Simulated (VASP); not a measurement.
# WS2 in VASP: settings compared

Aim: see how the results for WS2 move with the level of theory and the settings. Levels: PBEsol-based global hybrid with 25 % exact exchange, PBE, RPBE+D3(BJ), BLYP+D3(BJ), PBE+D3(BJ). Tasks: single point, relaxation of cell and atoms.

Everything below comes from runs of VASP 6.6.1. Logs are shortened: lines on timing, memory, paths and dates and some standing lists are left out, and cuts for length are marked.

## Step 1: The cell of the first run

The cell holds a slab with vacuum, 3 atoms: a = 3.184 Å, b = 3.184 Å, c = 16.951 Å, α = 90.00°, β = 90.00°, γ = 120.00°.

## Step 2: Single point, PBEsol-based global hybrid with 25 % exact exchange

POSCAR reads:

```
WS2
1.0
    3.1835163552      0.0000000000      0.0000000000
   -1.5917581776      2.7570060369      0.0000000000
    0.0000000000      0.0000000000     16.9505778900
W S
1 2
Direct
    0.0000000000      0.0000000000      0.0000000000
    0.3333333333      0.6666666667      0.0920005100
    0.3333333333      0.6666666667      0.9079994900
```

INCAR.step1 reads:

```
ALGO = Normal
EDIFF = 1E-5
ENCUT = 520
GGA = PE
ISIF = 2
ISMEAR = -1
LASPH = T
LCHARG = F
LREAL = F
LWAVE = T
NBANDS = 20
NELM = 80
PREC = Accurate
SIGMA = 0.05
```

INCAR.step2 reads:

```
AEXX = 0.25
ALGO = Normal
EDIFF = 1E-6
ENCUT = 520
GGA = PS
ISIF = 2
ISMEAR = -1
ISTART = 1
LASPH = T
LCHARG = F
LHFCALC = T
LREAL = F
LWAVE = F
NBANDS = 20
NELM = 80
PREC = Accurate
PRECFOCK = Normal
SIGMA = 0.05
```

KPOINTS reads:

```
k-points
0
Gamma
  5 5 1
```

Potentials or basis: VASP PAW PBE potentials, release 64 (W_sv, S).

The run is started by

```
$ cat potpaw_PBE.64/W_sv/POTCAR potpaw_PBE.64/S/POTCAR > POTCAR
$ cp INCAR.step1 INCAR
$ mpirun -np 1 vasp_std > vasp.out
$ cp INCAR.step2 INCAR
$ mpirun -np 1 vasp_std > vasp.out
```

OUTCAR:

```text
AEXX = 0.25
   EDIFF = 1E-6
   ENCUT = 520
   GGA = PS
   ISIF = 2
   ISMEAR = -1
   ISTART = 1
   LASPH = T
   LHFCALC = T
   LREAL = F
   NELM = 80
   PREC = Accurate
   PRECFOCK = Normal

 ion  position               nearest neighbor table
   1  0.000  0.000  0.000-   2 2.41   3 2.41   2 2.41   3 2.41   2 2.41   3 2.41
   2  0.333  0.667  0.092-   1 2.41   1 2.41   1 2.41
   3  0.333  0.667  0.908-   1 2.41   1 2.41   1 2.41

  LATTYP: Found a hexagonal cell.
 ALAT       =     3.1835163552
 C/A-ratio  =     5.3244827413

  Lattice vectors:

 A1 = (   3.1835163552,   0.0000000000,   0.0000000000)
 A2 = (  -1.5917581776,   2.7570060369,   0.0000000000)
 A3 = (   0.0000000000,   0.0000000000,  16.9505778900)

Analysis of symmetry for initial positions (statically):
=====================================================================
 Subroutine PRICEL returns:
 Original cell was already a primitive cell.

 Routine SETGRP: Setting up the symmetry group for a
 hexagonal supercell.

 Subroutine GETGRP returns: Found 12 space group operations
 (whereof 12 operations were pure point group operations)
 out of a pool of 24 trial point group operations.

The static configuration has the point symmetry D_3h.

Analysis of symmetry for dynamics (positions and initial velocities):
=====================================================================
 Subroutine PRICEL returns:
 Original cell was already a primitive cell.

 Routine SETGRP: Setting up the symmetry group for a
 hexagonal supercell.

 Subroutine GETGRP returns: Found 12 space group operations
 (whereof 12 operations were pure point group operations)
 out of a pool of 24 trial point group operations.

The dynamic configuration has the point symmetry D_3h.

 Subroutine INISYM returns: Found 12 space group operations
 (whereof 12 operations are pure point group operations),
 and found     1 'primitive' translations

----------------------------------------------------------------------------------------

                                     Primitive cell

  volume of cell :     148.7748

  direct lattice vectors                    reciprocal lattice vectors
     3.183516355  0.000000000  0.000000000     0.314118066  0.181356150  0.000000000
    -1.591758178  2.757006037  0.000000000     0.000000000  0.362712300  0.000000000
     0.000000000  0.000000000 16.950577890     0.000000000  0.000000000  0.058995039

  length of vectors
     3.183516355  3.183516355 16.950577890     0.362712300  0.362712300  0.058995039

  position of ions in fractional coordinates (direct lattice)
     0.000000000  0.000000000  0.000000000
     0.333333333  0.666666667  0.092000510
     0.333333333  0.666666667  0.907999490

  ion indices of the primitive-cell ions
   primitive index   ion index
                 1           1
                 2           2
                 3           3

----------------------------------------------------------------------------------------

 KPOINTS: k-points

Automatic generation of k-mesh.
 Grid dimensions read from file:
 generate k-points for:    5    5    1

 Generating k-lattice:

  Cartesian coordinates                     Fractional coordinates (reciprocal lattice)
     0.062823613  0.036271230  0.000000000     0.200000000 -0.000000000  0.000000000
     0.000000000  0.072542460  0.000000000     0.000000000  0.200000000  0.000000000
     0.000000000  0.000000000  0.058995039     0.000000000  0.000000000  1.000000000

  Length of vectors
     0.072542460  0.072542460  0.058995039

  Shift w.r.t. Gamma in fractional coordinates (k-lattice)
     0.000000000  0.000000000  0.000000000

 Subroutine IBZKPT returns following result:
 ===========================================

 Found      5 irreducible k-points:

 Following reciprocal coordinates:
            Coordinates               Weight
  0.000000  0.000000  0.000000      1.000000
  0.200000  0.000000  0.000000      6.000000
  0.400000 -0.000000  0.000000      6.000000
  0.200000  0.200000  0.000000      6.000000
  0.400000  0.200000  0.000000      6.000000
   k-points           NKPTS =      5   k-points in BZ     NKDIM =     25   number of bands    NBANDS=     20
   number of dos      NEDOS =    301   number of ions     NIONS =      3
   total plane-waves  NPLWV =  72576
   dimension x,y,z NGX =    24 NGY =   24 NGZ =  126
   dimension x,y,z NGXF=    48 NGYF=   48 NGZF=  252
   ions per type =               1   2
   NGX,Y,Z   is equivalent  to a cutoff of  12.53, 12.53, 12.36 a.u.
   NGXF,Y,Z  is equivalent  to a cutoff of  25.07, 25.07, 24.72 a.u.
 SYSTEM =  unknown system
   PREC   = accura    normal or accurate (medium, high low for compatibility)
   ISTART =      1    job   : 0-new  1-cont  2-samecut
   ICHARG =      0    charge: 1-file 2-atom 10-const
   ISPIN  =      1    spin polarized calculation?
   LNONCOLLINEAR =      F non collinear calculations
   LSORBIT =      F    spin-orbit coupling
   LASPH  =      T    aspherical Exc in radial PAW
   ENCUT  =  520.0 eV  38.22 Ry    6.18 a.u.   5.92  5.92 31.52*2*pi/ulx,y,z
   NELM   =     80;   NELMIN=  2; NELMDL=  0     # of ELM steps
   EDIFF  = 0.1E-05   stopping-criterion for ELM
   LREAL  =      F    real-space projection
   EDIFFG = 0.1E-04   stopping-criterion for IOM
   NSW    =      0    number of steps for IOM
   IBRION =     -1    ionic relax: 0-MD 1-quasi-New 2-CG
   NFREE  =      0    steps in history (QN), initial steepest desc. (CG)
   ISIF   =      2    stress and relaxation
   ISYM   =      3    0-nonsym 1-usesym 2-fastsym
   POTIM  = 0.5000    time-step for ionic-motion
   TEBEG  =    0.0;   TEEND  =   0.0 temperature during run
   PSTRESS=    0.0 pullay stress
   NELECT =      26.0000    total number of electrons
   NUPDOWN=      -1.0000    fix difference up-down
   EMIN   =  10.00;   EMAX   =-10.00  energy-range for DOS
   EFERMI =   0.00;   METHOD = LEGACY
   ISMEAR =    -1;   SIGMA  =   0.05  broadening in eV -4-tet -1-fermi 0-gaus
   EFERMI_NEDOS =   21; number of points for ismear=-14 and -15
   IALGO  =     38    algorithm
   IMIX   =      1    mixing-type and parameters
     AMIX     =   0.40;   BMIX     =  1.00
     AMIX_MAG =   1.60;   BMIX_MAG =  1.00
  volume/ion in A,a.u.               =      49.59       334.66
  Fermi-wavevector in a.u.,A,eV,Ry     =   0.915285  1.729637 11.398226  0.837746
  Thomas-Fermi vector in A             =   2.040009
   LORBIT       =      0    0 simple, 1 ext, 2 COOP (PROOUT), +10 PAW based schemes
   GGA     = PS    functional components
   LHFCALC =     T    Hartree Fock is set to
   PRECFOCK=normal    Normal, Fast or Accurate (Low or Medium for compatibility)
   ENCUT4O =  -1.0   cutoff for four orbital integrals eV
   NKREDX  =     1    reduce k-point grid by
   NKREDY  =     1    reduce k-point grid by
   NKREDZ  =     1    reduce k-point grid by
   AEXX    =    0.2500 exact exchange contribution
   HFSCREEN=    0.0000 screening length (either q_TF or 0.3 A-1)
   HFSCREENC=   0.0000 screening length for correlation (either q_TF or 0.3 A-1)
   ENCUTFOCK=  -1.0 apply spherical cutoff to Coloumb kernel
   IVDW    =     0    specifies the selected vdW correction
   LEPSILON=     F    determine dielectric tensor
   LRPA    =     F    only Hartree local field effects (RPA)
 non-spin polarized calculation
  energy-cutoff  :      520.00
  volume of cell :      148.77
 maximum number of plane-waves:      4030
 NGX is ok and might be reduce to    24
  NGX = 18; NGY = 18; NGZ = 96

 number of electron      25.9999999 magnetization

 Free energy of the ion-electron system (eV)
  ---------------------------------------------------
  ext. energy  EPLUGINS =         0.00000000
  ---------------------------------------------------
  free energy    TOTEN  =       -31.46297047 eV

  energy without entropy =      -31.46297047  energy(sigma->0) =      -31.46297047

 E-fermi :  -0.7719     XC(G=0):  -3.5184

 val. band max:       -2.0721014074   @ k =   0.0000   0.0000   0.0000
 cond. band min:       1.4427781172   @ k =   0.2000   0.2000   0.0000
 fundamental gap:      3.5148795246
 Fermi energy:        -0.7718990178

 k-point     1 :       0.0000    0.0000    0.0000
  band No.  band energies     occupation
      1     -80.1006      2.00000
      2     -42.8845      2.00000
      3     -42.6936      2.00000
      4     -42.6936      2.00000
      5     -18.5246      2.00000
      6     -16.6872      2.00000
[... 12 lines left out ...]
     19       4.7235      0.00000
     20       4.8831      0.00000

 k-point     2 :       0.2000    0.0000    0.0000
  band No.  band energies     occupation
      1     -80.0930      2.00000
      2     -42.8585      2.00000
      3     -42.8399      2.00000
      4     -42.7278      2.00000
      5     -17.8377      2.00000
      6     -16.4444      2.00000
[... 12 lines left out ...]
     19       5.5008      0.00000
     20       6.3465      0.00000

 k-point     3 :       0.4000   -0.0000    0.0000
  band No.  band energies     occupation
      1     -80.0808      2.00000
      2     -43.0705      2.00000
      3     -42.8152      2.00000
      4     -42.7830      2.00000
      5     -16.4674      2.00000
      6     -15.9798      2.00000
[... 12 lines left out ...]
     19       7.0076      0.00000
     20       7.0351      0.00000

 k-point     4 :       0.2000    0.2000    0.0000
  band No.  band energies     occupation
      1     -80.0832      2.00000
      2     -42.9895      2.00000
      3     -42.8238      2.00000
      4     -42.8104      2.00000
      5     -16.7751      2.00000
      6     -16.0667      2.00000
[... 12 lines left out ...]
     19       6.9106      0.00000
     20       7.4329      0.00000

 k-point     5 :       0.4000    0.2000    0.0000
  band No.  band energies     occupation
      1     -80.0770      2.00000
      2     -43.0600      2.00000
      3     -42.8820      2.00000
      4     -42.8022      2.00000
      5     -15.9634      2.00000
      6     -15.7764      2.00000
[... 12 lines left out ...]
     19       8.0139      0.00000
     20       8.7883      0.00000

------------------------ aborting loop because EDIFF is reached ----------------------------------------

  FORCE on cell =-STRESS in cart. coord.  units (eV):
  Direction    XX          YY          ZZ          XY          YZ          ZX
  --------------------------------------------------------------------------------------
  -------------------------------------------------------------------------------------
  Total       -2.4018989     -2.4018989     -1.7028449      0.0000000      0.0000000      0.0000000
  in kB      -25.8664001    -25.8664001    -18.3381861      0.0000000      0.0000000      0.0000000
  external PRESSURE =     -23.3569954 kB  Pullay stress =       0.0000000 kB

 VOLUME and BASIS-vectors are now :
 -----------------------------------------------------------------------------
  energy-cutoff  :      520.00
  volume of cell :      148.77
      direct lattice vectors                 reciprocal lattice vectors
     3.183516355  0.000000000  0.000000000     0.314118066  0.181356150  0.000000000
    -1.591758178  2.757006037  0.000000000     0.000000000  0.362712300  0.000000000
     0.000000000  0.000000000 16.950577890     0.000000000  0.000000000  0.058995039

 POSITION                                       TOTAL-FORCE (eV/Angst)
 -----------------------------------------------------------------------------------
      0.00000      0.00000      0.00000        -0.000000     -0.000000     -0.000000
     -0.00000      1.83800      1.55946         0.000000     -0.000000     -0.521416
     -0.00000      1.83800     15.39112         0.000000      0.000000      0.521416
 -----------------------------------------------------------------------------------
    total drift:                               -0.000051      0.000029     -0.000002

  FREE ENERGIE OF THE ION-ELECTRON SYSTEM (eV)
  ---------------------------------------------------
  free  energy   TOTEN  =       -31.4629704671 eV

  energy  without entropy=      -31.4629704671  energy(sigma->0) =      -31.46297047
```

Run time: 6.2 min. Hardware: 1 thread of Intel Xeon Platinum 8259CL at 2.50GHz (Skylake/Cascade Lake), shared host; peak memory 0.26 GiB.

What came out:

| Property | Result |
| --- | --- |
| Free energy | -31.4630 eV |
| Largest force | 0.521 eV/Å |
| Band gap on the k mesh | 3.51 eV (least direct gap 4.04 eV) |

Forces in eV/Å, atoms in the order of the input:
```
W    0.000  0.000  0.000
S    0.000  0.000 -0.521
S    0.000  0.000  0.521
```

Levels at points of the mesh, in eV from the valence-band top:
| k point | band 11 | band 12 | band 13 | band 14 | band 15 | band 16 |
| --- | --- | --- | --- | --- | --- | --- |
| (0.00, 0.00, 0.00) | -1.86 | -1.86 | 0.00 | 4.38 | 4.38 | 4.55 |

Caveat: the k points lie up to 0.46 Å⁻¹ apart; the PAW data sets were made with another functional, which shifts forces and pressure a little; spin-orbit coupling is left out, which moves the levels of the heavy elements.

## Step 3: Single point, PBE

INCAR reads:

```
SYSTEM = WS2
PREC = Accurate ; ENCUT = 520
EDIFF = 1E-6 ; ISMEAR = 0
SIGMA = 0.026000000000000002 ; LREAL = .FALSE.
LASPH = .TRUE. ; NELM = 80
ALGO = Normal ; ISIF = 2
LWAVE = .FALSE. ; LCHARG = .TRUE.
GGA = PE ; LELF = .TRUE.
LVHAR = .TRUE. ; NBANDS = 20
```

KPOINTS reads:

```
Automatic mesh
0
G
  10 10 2
  0 0 0
```

POSCAR is that of step 2.

Potentials or basis: VASP PAW PBE potentials, release 64 (W_sv, S).

The run is started by

```
$ cat potpaw_PBE.64/W_sv/POTCAR potpaw_PBE.64/S/POTCAR > POTCAR
$ mpirun -np 1 vasp_std > vasp.out
```

It took 2.2 min on 1 thread of Intel Xeon 8259CL, shared host; peak memory 0.28 GiB.

It converged, with:

| Item | Value |
| --- | --- |
| Free energy | -23.6712 eV |
| Largest force | 0.263 eV/Å |
| Band gap on the k mesh | 2.00 eV (least direct gap 2.16 eV) |

Forces in eV/Å, atoms in the order of the input:
```
W    0.000  0.000  0.000
S    0.000  0.000  0.263
S    0.000  0.000 -0.263
```

Levels at points of the mesh, in eV from the valence-band top:
```tsv
k point	band 11	band 12	band 13	band 14	band 15	band 16
(0.00, 0.00, 0.00)	-1.65	-1.65	0.00	2.90	2.90	3.08
(0.50, 0.00, 0.00)	-2.11	-1.30	-0.92	2.85	3.32	4.09
(0.00, 0.00, 0.50)	-1.65	-1.65	0.00	2.90	2.90	3.08
(0.50, 0.00, 0.50)	-2.11	-1.30	-0.92	2.85	3.32	4.09
```

Caveat: spin-orbit coupling is left out, which moves the levels of the heavy elements.

(Part 1 of 2 ends here.)
